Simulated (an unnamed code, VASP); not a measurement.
**AsSe2 in VASP and in the unnamed code**

INCAR

```
  PREC = Accurate
  ENCUT = 600
  EDIFF = 1E-6
  ISMEAR = 0
  SIGMA = 0.1
  LREAL = F
  LASPH = T
  NELM = 80
  ALGO = Normal
  ISIF = 3
  LWAVE = F
  LCHARG = F
  GGA = PE
  IBRION = 2
  NSW = 90
  EDIFFG = -0.04
```

File KPOINTS:

```
Automatic mesh
0
Gamma
  4 4 4
```

File POSCAR:

```
AsSe2
1.0
    0.0000000000      3.5252894500      3.5252894500
    3.5252894500      0.0000000000      3.5252894500
    3.5252894500      3.5252894500      0.0000000000
As Se
1 2
Direct
    0.0000000000      0.0000000000      0.0000000000
    0.2500000000      0.2500000000      0.2500000000
    0.7500000000      0.7500000000      0.7500000000
```

Input for the unnamed code:

```yaml
crystal:
  lattice:
    - [0.0, 3.52528945, 3.52528945]
    - [3.52528945, 0.0, 3.52528945]
    - [3.52528945, 3.52528945, 0.0]
  atoms:
    - { symbol: As, position: [0.0, 0.0, 0.0] }
    - { symbol: Se, position: [0.25, 0.25, 0.25] }
    - { symbol: Se, position: [0.75, 0.75, 0.75] }
basis:
  ecutwfc: 420
kpoints:
  mp_grid: { grid: [4, 4, 4] }
hamiltonian:
  xc: pbe
scf:
  occupations: { method: gaussian, width: 0.1 }
  lower_state_search: "off"
output:
  forces: true
  stress: true
  eigenvalues: true
relax:
  adjacent_minimum: "off"
  f_tol: 0.04
  max_steps: 70
  cell: { stress_tol: 0.4 }
```

Change from the starting cell: species swapped into the Al2Pt type (Fm-3m, No. 225).

Alike in both runs: task relaxation of cell and atoms; functional PBE; k mesh 4 × 4 × 4; occupations gaussian, width 0.1 eV; no spin polarisation.

|  | VASP | unnamed code |
| --- | --- | --- |
| version | VASP 6.6.1 | unnamed code |
| potentials or method | VASP PAW PBE potentials, release 64 (As, Se), cutoff 600 eV | scalar-relativistic, plane waves, PAW |
| valence electrons in the cell | 17 | 47 |

|  | VASP | unnamed code | unnamed code less VASP |
| --- | --- | --- | --- |
| gap on the k mesh at the Fermi level, each at its own relaxed structure (eV) | none | none | - |
| relaxed volume (Å³/atom) | 23.80 | 23.85 | +0.045 |
| relaxed length of the cell vector where the two differ most in proportion (Å) | 4.657 | 4.660 | +0.0029 |

A gap of «none» marks a metal or a gap that the smearing closes. VASP's potentials hold 17 valence electrons a cell and the unnamed code's 47, so a difference there can come from the potentials and not from the codes.

The k mesh is coarse, so the values compare programs but aren't converged. Noted on VASP's run: the volume moved by over 15 %.

Run times:

|  | VASP | unnamed code |
| --- | --- | --- |
| wall time | not given | 6.1 s |
| run on | 1 core | 1 thread |
| processor | Intel Xeon 8259CL | Arm Neoverse V2 |
| launch command | `mpirun -np 1 vasp_std > vasp.out` | `dft run input.yaml --threads 1 --pin off --max-ram 2560MiB --backend cpu --events-out ev --progress --plain --runs-dir out` |

Each run was timed once on a host shared with other jobs, which can slow it. The unnamed code's time covers its whole relaxation, of 5 steps. The unnamed code was a development build.
